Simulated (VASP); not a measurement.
# BaTlN in VASP: further runs

The runs below take BaTlN through relaxation of cell and atoms, with PBE.

Everything below comes from runs of VASP 6.6.1. Logs are shortened: lines on timing, memory, paths and dates and some standing lists are left out, and cuts for length are marked.

### Step 1. The cell of the first run

The structure is tetragonal, space group P4/mmm (No. 123). Conventional cell: a = 3.844 Å, b = 3.844 Å, c = 5.793 Å, α = 90.00°, β = 90.00°, γ = 90.00°. Ba (site symmetry 4/mmm) has 4 N at 2.72 Å within 3.6 Å. Within 4.0 Å of Tl (site symmetry 4/mmm) lie 2 N at 2.90 Å and 4 Tl at 3.84 Å and 8 Ba at 3.97 Å. Within 3.6 Å of N (site symmetry 4/mmm) lie 4 Ba at 2.72 Å and 2 Tl at 2.90 Å.

The cell was generated, and may not be a known phase.

### Step 2. Relaxation of cell and atoms, PBE

Contents of INCAR:

```
ALGO     = Normal         # electronic algorithm
EDIFF    = 1E-7           # SCF threshold, eV
EDIFFG   = -0.08          # ionic threshold
ENCUT    = 600            # plane-wave cutoff, eV
GGA      = PE             # functional
GGA_COMPAT= False        
IBRION   = 2              # ionic algorithm
ISIF     = 3              # what is computed and relaxed
ISMEAR   = 0              # smearing method
LASPH    = True           # aspherical terms in the spheres
LCHARG   = False          # write CHGCAR
LREAL    = False          # projectors in reciprocal space
LWAVE    = False          # write WAVECAR
NELM     = 120            # most SCF steps
NELMIN   = 4            
NSW      = 36             # ionic steps
PREC     = Accurate       # precision mode
SIGMA    = 0.15           # smearing width, eV
```

Contents of KPOINTS:

```
k-points
0
Gamma
  4 4 3
```

Contents of POSCAR:

```
BaTlN
1.0
    3.8442467000      0.0000000000      0.0000000000
    0.0000000000      3.8442467000      0.0000000000
    0.0000000000      0.0000000000      5.7934194100
Ba Tl N
1 1 1
Direct
    0.5000000000      0.5000000000      0.0000000000
    0.0000000000      0.0000000000      0.5000000000
    0.0000000000      0.0000000000      0.0000000000
```

Potentials or basis: VASP PAW PBE potentials, release 64 (Ba_sv, Tl_d, N).

On the command line:

```sh
$ cat potpaw_PBE.64/Ba_sv/POTCAR potpaw_PBE.64/Tl_d/POTCAR potpaw_PBE.64/N/POTCAR > POTCAR
$ mpirun -np 1 vasp_std > vasp.out
```

OUTCAR:

```text
EDIFF = 1E-7
   EDIFFG = -0.08
   ENCUT = 600
   GGA = PE
   IBRION = 2
   ISIF = 3
   ISMEAR = 0
   LASPH = True
   LREAL = False
   NELM = 120
   NELMIN = 4
   NSW = 36
   PREC = Accurate

 ion  position               nearest neighbor table
   1  0.500  0.500  0.000-   3 2.72   3 2.72   3 2.72   3 2.72   2 3.97   2 3.97   2 3.97   2 3.97
                             2 3.97   2 3.97   2 3.97   2 3.97
   2  0.000  0.000  0.500-   3 2.90   3 2.90   1 3.97   1 3.97   1 3.97   1 3.97   1 3.97   1 3.97
                             1 3.97   1 3.97
   3  0.000  0.000  0.000-   1 2.72   1 2.72   1 2.72   1 2.72   2 2.90   2 2.90

  LATTYP: Found a simple tetragonal cell.
 ALAT       =     3.8442467000
 C/A-ratio  =     1.5070363226

  Lattice vectors:

 A1 = (   3.8442467000,   0.0000000000,   0.0000000000)
 A2 = (   0.0000000000,   3.8442467000,   0.0000000000)
 A3 = (   0.0000000000,   0.0000000000,   5.7934194100)

Analysis of symmetry for initial positions (statically):
=====================================================================
 Subroutine PRICEL returns:
 Original cell was already a primitive cell.

 Routine SETGRP: Setting up the symmetry group for a
 simple tetragonal supercell.

 Subroutine GETGRP returns: Found 16 space group operations
 (whereof 16 operations were pure point group operations)
 out of a pool of 16 trial point group operations.

The static configuration has the point symmetry D_4h.

Analysis of symmetry for dynamics (positions and initial velocities):
=====================================================================
 Subroutine PRICEL returns:
 Original cell was already a primitive cell.

 Routine SETGRP: Setting up the symmetry group for a
 simple tetragonal supercell.

 Subroutine GETGRP returns: Found 16 space group operations
 (whereof 16 operations were pure point group operations)
 out of a pool of 16 trial point group operations.

The dynamic configuration has the point symmetry D_4h.

 Subroutine INISYM returns: Found 16 space group operations
 (whereof 16 operations are pure point group operations),
 and found     1 'primitive' translations

----------------------------------------------------------------------------------------

                                     Primitive cell

  volume of cell :      85.6165

  direct lattice vectors                    reciprocal lattice vectors
     3.844246700  0.000000000  0.000000000     0.260128987  0.000000000  0.000000000
     0.000000000  3.844246700  0.000000000     0.000000000  0.260128987  0.000000000
     0.000000000  0.000000000  5.793419410     0.000000000  0.000000000  0.172609633

  length of vectors
     3.844246700  3.844246700  5.793419410     0.260128987  0.260128987  0.172609633

  position of ions in fractional coordinates (direct lattice)
     0.500000000  0.500000000  0.000000000
     0.000000000  0.000000000  0.500000000
     0.000000000  0.000000000  0.000000000

  ion indices of the primitive-cell ions
   primitive index   ion index
                 1           1
                 2           2
                 3           3

----------------------------------------------------------------------------------------

 KPOINTS: k-points

Automatic generation of k-mesh.
 Grid dimensions read from file:
 generate k-points for:    4    4    3

 Generating k-lattice:

  Cartesian coordinates                     Fractional coordinates (reciprocal lattice)
     0.065032247  0.000000000  0.000000000     0.250000000  0.000000000  0.000000000
     0.000000000  0.065032247  0.000000000     0.000000000  0.250000000  0.000000000
     0.000000000  0.000000000  0.057536544     0.000000000  0.000000000  0.333333333

  Length of vectors
     0.065032247  0.065032247  0.057536544

  Shift w.r.t. Gamma in fractional coordinates (k-lattice)
     0.000000000  0.000000000  0.000000000

[... 58 lines left out ...]
  volume/ion in A,a.u.               =      28.54       192.59
  Fermi-wavevector in a.u.,A,eV,Ry     =   1.127911  2.131444 17.309118  1.272184
  Thomas-Fermi vector in A             =   2.264599
   LORBIT       =      0    0 simple, 1 ext, 2 COOP (PROOUT), +10 PAW based schemes
   GGA     = PE    functional components
   LHFCALC =     F    Hartree Fock is set to
   AEXX    =    0.0000 exact exchange contribution
   IVDW    =     0    specifies the selected vdW correction
   LEPSILON=     F    determine dielectric tensor
   LRPA    =     F    only Hartree local field effects (RPA)
 conjugate gradient relaxation of ions
 non-spin polarized calculation
 Gauss-broadening in eV      SIGMA  =   0.15
  energy-cutoff  :      600.00
  volume of cell :       85.62
 maximum number of plane-waves:      2892
 NGX is ok and might be reduce to    32

--------------------------------------- Ionic step        1  -------------------------------------------

 number of electron      28.0000000 magnetization

 Free energy of the ion-electron system (eV)
  ---------------------------------------------------
  ext. energy  EPLUGINS =         0.00000000
  ---------------------------------------------------
  free energy    TOTEN  =       -12.10290184 eV

  energy without entropy =      -12.05725144  energy(sigma->0) =      -12.08007664

 E-fermi :   2.8902     XC(G=0):  -9.0635

 val. band max:        2.8595096943   @ k =   0.5000   0.2500   0.0000
 cond. band min:       2.9169769479   @ k =   0.5000   0.5000   0.0000
 fundamental gap:      0.0574672536
 Fermi energy:         2.8901689171

 k-point     1 :       0.0000    0.0000    0.0000
  band No.  band energies     occupation
      1     -23.7119      2.00000
      2      -9.2297      2.00000
      3      -9.1032      2.00000
      4      -8.5465      2.00000
      5      -8.5465      2.00000
      6      -8.2530      2.00000
[... 229 lines left out ...]
      5      -9.0163      2.00000
      6      -8.1330      2.00000
[... 10 lines left out ...]
     17       6.6354      0.00000
     18       7.7289      0.00000

------------------------ aborting loop because EDIFF is reached ----------------------------------------

  FORCE on cell =-STRESS in cart. coord.  units (eV):
  Direction    XX          YY          ZZ          XY          YZ          ZX
  --------------------------------------------------------------------------------------
  -------------------------------------------------------------------------------------
  Total       -0.5801226     -0.5801226     -0.3966244      0.0000000     -0.0000000      0.0000000
  in kB      -10.8560766    -10.8560766     -7.4221978      0.0000000     -0.0000000      0.0000000
  external PRESSURE =      -9.7114504 kB  Pullay stress =       0.0000000 kB

 VOLUME and BASIS-vectors are now :
 -----------------------------------------------------------------------------
  energy-cutoff  :      600.00
  volume of cell :       85.62
      direct lattice vectors                 reciprocal lattice vectors
     3.844246700  0.000000000  0.000000000     0.260128987  0.000000000  0.000000000
     0.000000000  3.844246700  0.000000000     0.000000000  0.260128987  0.000000000
     0.000000000  0.000000000  5.793419410     0.000000000  0.000000000  0.172609633

 POSITION                                       TOTAL-FORCE (eV/Angst)
 -----------------------------------------------------------------------------------
      1.92212      1.92212      0.00000         0.000000      0.000000      0.000000
      0.00000      0.00000      2.89671         0.000000      0.000000      0.000000
      0.00000      0.00000      0.00000         0.000000      0.000000      0.000000
 -----------------------------------------------------------------------------------
    total drift:                                0.000000     -0.000000     -0.000000

  FREE ENERGIE OF THE ION-ELECTRON SYSTEM (eV)
  ---------------------------------------------------
  free  energy   TOTEN  =       -12.1029018387 eV

  energy  without entropy=      -12.0572514443  energy(sigma->0) =      -12.08007664

--------------------------------------- Ionic step        2  -------------------------------------------

 number of electron      28.0000005 magnetization

 Free energy of the ion-electron system (eV)
  ---------------------------------------------------
  ext. energy  EPLUGINS =         0.00000000
  ---------------------------------------------------
  free energy    TOTEN  =       -12.11070193 eV

  energy without entropy =      -12.06812481  energy(sigma->0) =      -12.08941337

 E-fermi :   3.0421     XC(G=0):  -9.1761

 val. band max:        3.0091162566   @ k =   0.2500   0.2500   0.0000
 cond. band min:       3.0951742285   @ k =   0.2500   0.2500   0.3333
 fundamental gap:      0.0860579719
 Fermi energy:         3.0421255291

 k-point     1 :       0.0000    0.0000    0.0000
  band No.  band energies     occupation
      1     -23.5305      2.00000
      2      -9.0519      2.00000
      3      -9.0260      2.00000
      4      -8.3537      2.00000
      5      -8.3537      2.00000
      6      -8.0920      2.00000
[... 229 lines left out ...]
      5      -8.8204      2.00000
      6      -7.9568      2.00000
[... 10 lines left out ...]
     17       6.8524      0.00000
     18       7.9261      0.00000

------------------------ aborting loop because EDIFF is reached ----------------------------------------

  FORCE on cell =-STRESS in cart. coord.  units (eV):
  Direction    XX          YY          ZZ          XY          YZ          ZX
  --------------------------------------------------------------------------------------
  -------------------------------------------------------------------------------------
  Total       -0.0957224     -0.0957224     -0.0420319      0.0000000      0.0000000     -0.0000000
  in kB       -1.8369047     -1.8369047     -0.8065876      0.0000000      0.0000000     -0.0000000
  external PRESSURE =      -1.4934657 kB  Pullay stress =       0.0000000 kB

 VOLUME and BASIS-vectors are now :
 -----------------------------------------------------------------------------
  energy-cutoff  :      600.00
  volume of cell :       83.49
      direct lattice vectors                 reciprocal lattice vectors
     3.808384166  0.000000000  0.000000000     0.262578552  0.000000000  0.000000000
     0.000000000  3.808384166  0.000000000     0.000000000  0.262578552  0.000000000
     0.000000000 -0.000000000  5.756468570     0.000000000  0.000000000  0.173717617

 POSITION                                       TOTAL-FORCE (eV/Angst)
 -----------------------------------------------------------------------------------
      1.90419      1.90419      0.00000         0.000000      0.000000      0.000000
      0.00000     -0.00000      2.87823         0.000000     -0.000000      0.000000
      0.00000      0.00000      0.00000         0.000000     -0.000000      0.000000
 -----------------------------------------------------------------------------------
    total drift:                                0.000000     -0.000000     -0.000000

  FREE ENERGIE OF THE ION-ELECTRON SYSTEM (eV)
  ---------------------------------------------------
  free  energy   TOTEN  =       -12.1107019295 eV

  energy  without entropy=      -12.0681248147  energy(sigma->0) =      -12.08941337

 reached required accuracy - stopping structural energy minimisation
```

It took 53 s on 1 thread of Intel Xeon 8481C, shared host; peak memory 0.24 GiB.

What came out:

* Free energy: -12.1107 eV
* Relaxed volume: 27.83 Å³/atom
* Relaxed cell: a = 3.808 Å, b = 3.808 Å, c = 5.756 Å, α = 90.00°, β = 90.00°, γ = 90.00°
* Space group after relaxing (to 0.1 Å): P4/mmm (No. 123)
* Energy gained by relaxing: 2.6 meV/atom
* Ionic steps: 2
* Pressure after relaxing: -0.1 GPa
* Band gap on the k mesh: zero (bands 14 and 15 overlap by 0.98 eV)

Step by step:
```tsv
step	energy change (eV)	largest force (eV/Å)	pressure (GPa)	volume (Å³)
1	0.0000	0.0000	-0.97	85.62
2	-0.0078	0.0000	-0.15	83.49
```

Final structure:
```
CELL_PARAMETERS angstrom
3.80838 0.00000 0.00000
0.00000 3.80838 0.00000
0.00000 0.00000 5.75647
ATOMIC_POSITIONS crystal
Ba 0.50000 0.50000 0.00000
Tl 0.00000 0.00000 0.50000
N 0.00000 0.00000 0.00000
```

Caveat: the k points lie up to 0.41 Å⁻¹ apart in the final cell, too coarse for converged energies and pressures of a metal; spin-orbit coupling is left out, which moves the levels of the heavy elements.

### Step 3. Relaxation of cell and atoms, PBE

This run uses another cell than the first one, of 31.32 Å³/atom.

Contents of INCAR:

```
SYSTEM = BaTlN
PREC     = Accurate       ! precision mode
ENCUT    = 600            ! plane-wave cutoff, eV
EDIFF    = 1E-7           ! SCF threshold, eV
ISMEAR   = 0              ! smearing method
SIGMA    = 0.15           ! smearing width, eV
LREAL    = .FALSE.        ! projectors in reciprocal space
LASPH    = .TRUE.         ! aspherical terms in the spheres
NELM     = 120            ! most SCF steps
ALGO     = Normal         ! electronic algorithm
ISIF     = 3              ! what is computed and relaxed
LWAVE    = .FALSE.        ! write WAVECAR
LCHARG   = .FALSE.        ! write CHGCAR
GGA      = PE             ! functional
IBRION   = 2              ! ionic algorithm
NSW      = 36             ! ionic steps
EDIFFG   = -0.08          ! ionic threshold
GGA_COMPAT= .FALSE.      
NELMIN   = 4
```

Contents of KPOINTS:

```
regular mesh
0
G
  4 4 2
  0 0 0
```

Contents of POSCAR:

```
BaTlN
1.0
    2.7204844100     -2.7329929800      0.0000000000
    2.7204844100      2.7329929800      0.0000000000
    0.0000000000      0.0000000000      6.3179309300
Ba Tl N
1 1 1
Direct
    0.5000000000      0.5000000000      0.0000000000
    0.5000000000      0.5000000000      0.5000000000
    0.0000000000      0.0000000000      0.0000000000
```

Potentials or basis: VASP PAW PBE potentials, release 64 (Ba_sv, Tl_d, N).

On the command line:

```sh
$ cat potpaw_PBE.64/Ba_sv/POTCAR potpaw_PBE.64/Tl_d/POTCAR potpaw_PBE.64/N/POTCAR > POTCAR
$ mpirun -np 1 vasp_std > vasp.out
```

Wall time 2.5 min (1 thread of Intel Xeon 8481C, shared host); peak memory 0.25 GiB.

Results (log left out):

```yaml
Free_energy: -11.3059 eV
Relaxed_volume: 35.46 Å³/atom
Relaxed_cell: a = 3.656 Å, b = 3.656 Å, c = 7.957 Å, α = 90.00°, β = 90.00°, γ = 89.77°
Space_group_after_relaxing_to_0.1_Å: P4/mmm (No. 123)
Energy_gained_by_relaxing: 198.0 meV/atom
Ionic_steps: 8
Pressure_after_relaxing: 0.0 GPa
Band_gap_on_the_k_mesh: zero (bands 14 and 15 overlap by 1.58 eV)
```

Stress tensor (GPa, compression positive):
```
-0.11  0.00  0.00
 0.00  0.21  0.00
 0.00  0.00  0.02
```

Step by step:
```
step  energy change (eV)  largest force (eV/Å)  pressure (GPa)  volume (Å³)
   1              0.0000                0.0000            0.28        93.95
   2             -0.4572                0.0000            1.00        94.08
   3             -0.5009                0.0000            1.97        93.85
   4             -0.5018                0.0000            2.64        93.69
   5             -0.5726                0.0000            0.11       101.72
   6             -0.5746                0.0000           -0.30       103.48
   7             -0.5896                0.0000           -0.15       105.01
   8             -0.5939                0.0000            0.04       106.38
```

Final structure:
```
Ba Tl N
1.0
     2.59057   -2.58021    0.00000
     2.59057    2.58021    0.00000
     0.00000    0.00000    7.95745
Ba Tl N
1 1 1
Direct
  0.50000 0.50000 0.00000
  0.50000 0.50000 0.50000
  0.00000 0.00000 0.00000
```

Levels at points of the mesh, in eV from the Fermi level:
| k point | band 9 | band 10 | band 11 | band 12 | band 13 | band 14 | band 15 | band 16 | band 17 | band 18 |
| --- | --- | --- | --- | --- | --- | --- | --- | --- | --- | --- |
| (0.00, 0.00, 0.00) | -11.23 | -11.22 | -7.30 | -0.91 | 0.37 | 0.41 | 0.63 | 2.28 | 2.69 | 5.46 |
| (0.50, 0.00, 0.00) | -10.88 | -8.80 | -5.77 | -2.02 | -1.73 | -1.32 | -1.12 | 1.52 | 4.20 | 4.46 |
| (0.50, 0.50, 0.00) | -11.65 | -11.47 | -4.32 | -0.33 | 0.43 | 0.46 | 0.90 | 0.94 | 2.96 | 2.98 |
| (0.00, 0.00, 0.50) | -11.23 | -11.21 | -7.22 | -0.90 | -0.38 | 0.37 | 0.41 | 2.28 | 5.13 | 5.14 |
| (0.50, 0.00, 0.50) | -10.88 | -8.80 | -5.70 | -2.03 | -1.76 | -1.73 | -0.51 | 0.72 | 4.33 | 5.34 |
| (0.50, 0.50, 0.50) | -11.53 | -11.47 | -4.26 | -0.33 | 0.32 | 0.35 | 0.88 | 0.92 | 2.16 | 3.55 |

Caveat: the k points lie up to 0.43 Å⁻¹ apart in the final cell, too coarse for converged energies and pressures of a metal; a cell axis changed by over 15 % at a fixed basis, so the end point is rough; spin-orbit coupling is left out, which moves the levels of the heavy elements.

The gap in the log of VASP goes by the Fermi energy; the results here count the filled bands.